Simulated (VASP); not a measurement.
# Al2Pt (I4/mmm) in VASP: notebook

Al2Pt is run at these levels: LDA; tasks: electric field gradients.

Program: VASP 6.6.1. These are calculated values, not measurements. Logs are shortened: lines on timing, memory, paths and dates and some standing lists are left out, and cuts for length are marked.

### 1 The cell of the first run

It takes space group I4/mmm (No. 139, tetragonal). Conventional cell: a = 4.095 Å, b = 4.095 Å, c = 5.910 Å, α = 90.00°, β = 90.00°, γ = 90.00°. Al (site symmetry -4m2) has 4 Pt at 2.53 Å and 6 Al at 2.90 to 2.96 Å within 3.3 Å. Within 3.3 Å of Pt (site symmetry 4/mmm) lie 8 Al at 2.53 Å.

### 2 Electric field gradients, LDA (equal xx and yy strain of -2 %)

File INCAR:

```
PREC     = Accurate       # precision mode
ENCUT    = 520            # plane-wave cutoff, eV
EDIFF    = 1E-8           # SCF threshold, eV
ISMEAR   = -1             # smearing method
SIGMA    = 0.08           # smearing width, eV
LREAL    = False          # projectors in reciprocal space
LASPH    = True           # aspherical terms in the spheres
NELM     = 100            # most SCF steps
ALGO     = Normal         # electronic algorithm
ISIF     = 2              # what is computed and relaxed
LWAVE    = False          # write WAVECAR
LCHARG   = False          # write CHGCAR
LEFG     = True         
NBANDS   = 15             # bands
```

File KPOINTS:

```
Automatic mesh
0
Gamma
  12 12 12
```

File POSCAR:

```
Al2Pt
1.0
    0.0000000000      2.8959000000      2.9550000000
    2.8959000000      0.0000000000      2.9550000000
    2.8959000000      2.8959000000      0.0000000000
Al Pt
2 1
Direct
    0.2500000000      0.2500000000      0.2500000000
    0.7500000000      0.7500000000      0.7500000000
    0.0000000000      0.0000000000      0.0000000000
```

Potentials or basis: VASP PAW LDA potentials, release 64 (Al, Pt).

On the command line:

```console
$ cat potpaw_LDA.64/Al/POTCAR potpaw_LDA.64/Pt/POTCAR > POTCAR
$ mpirun -np 1 vasp_std > vasp.out
```

OUTCAR:

```text
PREC = Accurate
   ENCUT = 520
   EDIFF = 1E-8
   ISMEAR = -1
   LREAL = False
   LASPH = True
   NELM = 100
   ISIF = 2

 ion  position               nearest neighbor table
   1  0.250  0.250  0.250-   3 2.53   3 2.53   3 2.53   3 2.53   2 2.90   2 2.90   2 2.90   2 2.90
                             2 2.96   2 2.96
   2  0.750  0.750  0.750-   3 2.53   3 2.53   3 2.53   3 2.53   1 2.90   1 2.90   1 2.90   1 2.90
                             1 2.96   1 2.96
   3  0.000  0.000  0.000-   2 2.53   1 2.53   2 2.53   1 2.53   2 2.53   2 2.53   1 2.53   1 2.53

  LATTYP: Found a body centered tetragonal cell.
 ALAT       =     4.0954210553
 C/A-ratio  =     1.4430750636

  Lattice vectors:

 A1 = (  -2.8959000000,   0.0000000000,   2.9550000000)
 A2 = (   2.8959000000,   0.0000000000,   2.9550000000)
 A3 = (   0.0000000000,   2.8959000000,  -2.9550000000)

Analysis of symmetry for initial positions (statically):
=====================================================================
 Subroutine PRICEL returns:
 Original cell was already a primitive cell.

 Routine SETGRP: Setting up the symmetry group for a
 body centered tetragonal supercell.

 Subroutine GETGRP returns: Found 16 space group operations
 (whereof 16 operations were pure point group operations)
 out of a pool of 16 trial point group operations.

The static configuration has the point symmetry D_4h.

Analysis of symmetry for dynamics (positions and initial velocities):
=====================================================================
 Subroutine PRICEL returns:
 Original cell was already a primitive cell.

 Routine SETGRP: Setting up the symmetry group for a
 body centered tetragonal supercell.

 Subroutine GETGRP returns: Found 16 space group operations
 (whereof 16 operations were pure point group operations)
 out of a pool of 16 trial point group operations.

The dynamic configuration has the point symmetry D_4h.

 Subroutine INISYM returns: Found 16 space group operations
 (whereof 16 operations are pure point group operations),
 and found     1 'primitive' translations

----------------------------------------------------------------------------------------

                                     Primitive cell

  volume of cell :      49.5627

  direct lattice vectors                    reciprocal lattice vectors
     0.000000000  2.895900000  2.955000000    -0.172657896  0.172657896  0.169204738
     2.895900000  0.000000000  2.955000000     0.172657896 -0.172657896  0.169204738
     2.895900000  2.895900000  0.000000000     0.172657896  0.172657896 -0.169204738

  length of vectors
     4.137422121  4.137422121  4.095421055     0.297071946  0.297071946  0.297071946

  position of ions in fractional coordinates (direct lattice)
     0.250000000  0.250000000  0.250000000
     0.750000000  0.750000000  0.750000000
     0.000000000  0.000000000  0.000000000

  ion indices of the primitive-cell ions
   primitive index   ion index
                 1           1
                 2           2
                 3           3

----------------------------------------------------------------------------------------

 KPOINTS: Automatic mesh

Automatic generation of k-mesh.
 Grid dimensions read from file:
 generate k-points for:   12   12   12

 Generating k-lattice:

  Cartesian coordinates                     Fractional coordinates (reciprocal lattice)
    -0.014388158  0.014388158  0.014100395     0.083333333 -0.000000000  0.000000000
     0.014388158 -0.014388158  0.014100395    -0.000000000  0.083333333  0.000000000
     0.014388158  0.014388158 -0.014100395     0.000000000  0.000000000  0.083333333

  Length of vectors
     0.024755996  0.024755996  0.024755996

  Shift w.r.t. Gamma in fractional coordinates (k-lattice)
     0.000000000  0.000000000  0.000000000

 Subroutine IBZKPT returns following result:
 ===========================================

 Found    163 irreducible k-points:

 Following reciprocal coordinates:
            Coordinates               Weight
  0.000000  0.000000  0.000000      1.000000
  0.083333  0.000000  0.000000      8.000000
  0.166667  0.000000  0.000000      8.000000
  0.250000  0.000000  0.000000      8.000000
  0.333333  0.000000  0.000000      8.000000
  0.416667  0.000000  0.000000      8.000000
[... 16 lines left out ...]
  0.500000  0.166667  0.000000      8.000000
 -0.416667  0.166667  0.000000      8.000000
 [... further k-points ...]
   k-points           NKPTS =    163   k-points in BZ     NKDIM =    163   number of bands    NBANDS=     15
   number of dos      NEDOS =    301   number of ions     NIONS =      3
   total plane-waves  NPLWV =  30720
   dimension x,y,z NGX =    32 NGY =   32 NGZ =   30
   dimension x,y,z NGXF=    64 NGYF=   64 NGZF=   60
   ions per type =               2   1
   NGX,Y,Z   is equivalent  to a cutoff of  12.86, 12.86, 12.18 a.u.
   NGXF,Y,Z  is equivalent  to a cutoff of  25.72, 25.72, 24.36 a.u.
 SYSTEM =  unknown system
   PREC   = accura    normal or accurate (medium, high low for compatibility)
   ISTART =      0    job   : 0-new  1-cont  2-samecut
   ICHARG =      2    charge: 1-file 2-atom 10-const
   ISPIN  =      1    spin polarized calculation?
   LNONCOLLINEAR =      F non collinear calculations
   LSORBIT =      F    spin-orbit coupling
   LASPH  =      T    aspherical Exc in radial PAW
   ENCUT  =  520.0 eV  38.22 Ry    6.18 a.u.   7.69  7.69  7.61*2*pi/ulx,y,z
   NELM   =    100;   NELMIN=  2; NELMDL= -5     # of ELM steps
   EDIFF  = 0.1E-07   stopping-criterion for ELM
   LREAL  =      F    real-space projection
   EDIFFG = 0.1E-06   stopping-criterion for IOM
   NSW    =      0    number of steps for IOM
   IBRION =     -1    ionic relax: 0-MD 1-quasi-New 2-CG
   NFREE  =      0    steps in history (QN), initial steepest desc. (CG)
   ISIF   =      2    stress and relaxation
   ISYM   =      2    0-nonsym 1-usesym 2-fastsym
   POTIM  = 0.5000    time-step for ionic-motion
   TEBEG  =    0.0;   TEEND  =   0.0 temperature during run
   PSTRESS=    0.0 pullay stress
   NELECT =      16.0000    total number of electrons
   NUPDOWN=      -1.0000    fix difference up-down
   EMIN   =  10.00;   EMAX   =-10.00  energy-range for DOS
   EFERMI =   0.00;   METHOD = LEGACY
   ISMEAR =    -1;   SIGMA  =   0.08  broadening in eV -4-tet -1-fermi 0-gaus
   EFERMI_NEDOS =   21; number of points for ismear=-14 and -15
   IALGO  =     38    algorithm
   IMIX   =      4    mixing-type and parameters
     AMIX     =   0.40;   BMIX     =  1.00
     AMIX_MAG =   1.60;   BMIX_MAG =  1.00
  volume/ion in A,a.u.               =      16.52       111.49
  Fermi-wavevector in a.u.,A,eV,Ry     =   1.123044  2.122245 17.160035  1.261227
  Thomas-Fermi vector in A             =   2.259707
   LORBIT       =      0    0 simple, 1 ext, 2 COOP (PROOUT), +10 PAW based schemes
   GGA     = CA    functional components
   LHFCALC =     F    Hartree Fock is set to
   AEXX    =    0.0000 exact exchange contribution
   IVDW    =     0    specifies the selected vdW correction
   LEPSILON=     F    determine dielectric tensor
   LRPA    =     F    only Hartree local field effects (RPA)
 non-spin polarized calculation
  energy-cutoff  :      520.00
  volume of cell :       49.56
 maximum number of plane-waves:      1355
   NGX = 15   NGY = 15   NGZ = 15

 number of electron      16.0000000 magnetization

 Free energy of the ion-electron system (eV)
  ---------------------------------------------------
  ext. energy  EPLUGINS =         0.00000000
  ---------------------------------------------------
  free energy    TOTEN  =       -18.60152985 eV

  energy without entropy =      -18.57677581  energy(sigma->0) =      -18.58915283

 E-fermi :   8.2166     XC(G=0): -11.0636

 val. band max:        8.2097462214   @ k =  -0.4167  -0.0000   0.2500
 cond. band min:       8.2298309039   @ k =   0.2500   0.1667   0.0000
 fundamental gap:      0.0200846824
 Fermi energy:         8.2166082199

 k-point     1 :       0.0000    0.0000    0.0000
  band No.  band energies     occupation
      1      -2.3108      2.00000
      2       2.8917      2.00000
      3       2.8917      2.00000
      4       2.9222      2.00000
      5       4.2672      2.00000
      6       4.3561      2.00000
      7      11.3273      0.00000
      8      11.9534      0.00000
      9      12.1032      0.00000
     10      12.1032      0.00000
     11      13.7226      0.00000
     12      13.7226      0.00000
     13      14.0344      0.00000
     14      14.2091      0.00000
     15      14.8350      0.00000

 k-point     2 :       0.0833    0.0000    0.0000
  band No.  band energies     occupation
      1      -2.2120      2.00000
      2       2.8427      2.00000
      3       2.9259      2.00000
      4       2.9480      2.00000
      5       4.2564      2.00000
      6       4.3424      2.00000
      7      10.7539      0.00000
      8      11.5301      0.00000
      9      11.7560      0.00000
     10      11.8327      0.00000
     11      14.0323      0.00000
     12      14.0332      0.00000
     13      14.2005      0.00000
     14      14.4692      0.00000
     15      14.6188      0.00000
[... 365 lines left out ...]
      3       3.1254      2.00000
      4       3.4442      2.00000
      5       4.3073      2.00000
      6       4.5428      2.00000
      7       4.5653      2.00000
      8       7.9772      1.90444
      9       8.6091      0.01469
     10      11.7920      0.00000
     11      14.1766      0.00000
     12      14.7287      0.00000
     13      14.9901      0.00000
     14      16.0646      0.00000
     15      18.4129      0.00000

 k-point    24 :      -0.4167    0.1667    0.0000
  band No.  band energies     occupation
      1       0.3975      2.00000
      2       1.9395      2.00000
      3       3.1086      2.00000
      4       3.4590      2.00000
      5       4.1279      2.00000
      6       4.4161      2.00000
      7       4.8079      2.00000
      8       7.6110      1.99897
      9       8.9381      0.00024
     10      11.8640      0.00000
     11      13.9668      0.00000
     12      14.5105      0.00000
     13      15.1738      0.00000
     14      17.2496      0.00000
     15      17.5653      0.00000

 [... further k-points ...]

------------------------ aborting loop because EDIFF is reached ----------------------------------------

  FORCE on cell =-STRESS in cart. coord.  units (eV):
  Direction    XX          YY          ZZ          XY          YZ          ZX
  --------------------------------------------------------------------------------------
  -------------------------------------------------------------------------------------
  Total        0.7987801      0.7987801      0.3808436      0.0000000      0.0000000      0.0000000
  in kB       25.8216031     25.8216031     12.3112629      0.0000000      0.0000000      0.0000000
  external PRESSURE =      21.3181564 kB  Pullay stress =       0.0000000 kB

 VOLUME and BASIS-vectors are now :
 -----------------------------------------------------------------------------
  energy-cutoff  :      520.00
  volume of cell :       49.56
      direct lattice vectors                 reciprocal lattice vectors
     0.000000000  2.895900000  2.955000000    -0.172657896  0.172657896  0.169204738
     2.895900000  0.000000000  2.955000000     0.172657896 -0.172657896  0.169204738
     2.895900000  2.895900000  0.000000000     0.172657896  0.172657896 -0.169204738

 POSITION                                       TOTAL-FORCE (eV/Angst)
 -----------------------------------------------------------------------------------
      1.44795      1.44795      1.47750        -0.000000      0.000000     -0.000000
      4.34385      4.34385      4.43250         0.000000     -0.000000      0.000000
      0.00000      0.00000      0.00000        -0.000000      0.000000      0.000000
 -----------------------------------------------------------------------------------
    total drift:                                0.000000     -0.000000      0.000000

  FREE ENERGIE OF THE ION-ELECTRON SYSTEM (eV)
  ---------------------------------------------------
  free  energy   TOTEN  =       -18.6015298512 eV

  energy  without entropy=      -18.5767758105  energy(sigma->0) =      -18.58915283

 Electric field gradients (V/A^2)
---------------------------------------------------------------------
 ion       V_xx      V_yy      V_zz      V_xy      V_xz      V_yz
---------------------------------------------------------------------
   1      -0.280    -0.280     0.561    -0.000     0.000     0.000
   2      -0.280    -0.280     0.561    -0.000     0.000     0.000
   3      14.826    14.826   -29.653    -0.000     0.000     0.000
---------------------------------------------------------------------

 Electric field gradients after diagonalization (V/A^2)
 (convention: |V_zz| > |V_xx| > |V_yy|)
----------------------------------------------------------------------
 ion       V_xx      V_yy      V_zz     asymmetry (V_yy - V_xx)/ V_zz
----------------------------------------------------------------------
   1      -0.281    -0.280     0.561       0.000
   2      -0.281    -0.280     0.561       0.000
   3      14.827    14.826   -29.653       0.000
----------------------------------------------------------------------

           NMR quadrupolar parameters

 Cq : quadrupolar parameter    Cq=e*Q*V_zz/h
 eta: asymmetry parameters     (V_yy - V_xx)/ V_zz
 Q  : nuclear electric quadrupole moment in mb (millibarn)
----------------------------------------------------------------------
 ion       Cq(MHz)       eta       Q (mb)
----------------------------------------------------------------------
   1       0.001       0.000       1.000
   2       0.001       0.000       1.000
   3      -0.072       0.000       1.000
----------------------------------------------------------------------
```

Wall time 68 s (1 thread of AMD EPYC 9R45 (Zen 5), shared host); peak memory 0.22 GiB.

What came out:

```yaml
Free_energy: -18.6015 eV
Pressure: 2.1 GPa
Band_gap_on_the_k_mesh: zero (bands 8 and 9 overlap by 5.38 eV)
Largest_electric_field_gradient_by_atom: Al +0.6; Pt -29.7 V/Å²
```

Levels at points of the mesh, in eV from the Fermi level:
```
           k point  band 5  band 6  band 7  band 8  band 9  band 10  band 11  band 12
(0.00, 0.00, 0.00)   -3.95   -3.86    3.11    3.74    3.89     3.89     5.51     5.51
(0.50, 0.00, 0.00)   -3.90   -3.68   -3.65    0.92    1.08     3.77     5.20     5.34
(0.50, 0.50, 0.00)   -4.01   -3.64   -3.36   -1.61   -1.61     3.48     3.51     8.10
(0.50, 0.00, 0.50)   -3.93   -3.56   -3.36   -1.81   -1.65     3.28     3.37     8.09
```

Electric field gradients, principal values (V/Å²):
```
atom   least  middle  greatest (by size)
1 Al  -0.280  -0.281               0.561
2 Al  -0.280  -0.281               0.561
3 Pt  14.826  14.827             -29.653
```

Caveat: the cell differs from its parent crystal (equal xx and yy strain of -2 %); without QUAD_EFG the Cq values of the log hold for a quadrupole moment of 1 mb, not for the nuclei; spin-orbit coupling is left out, which moves the levels of the heavy elements.

[end of part 1 of 3]

The gap in the log of VASP goes by the Fermi energy; the results here count the filled bands.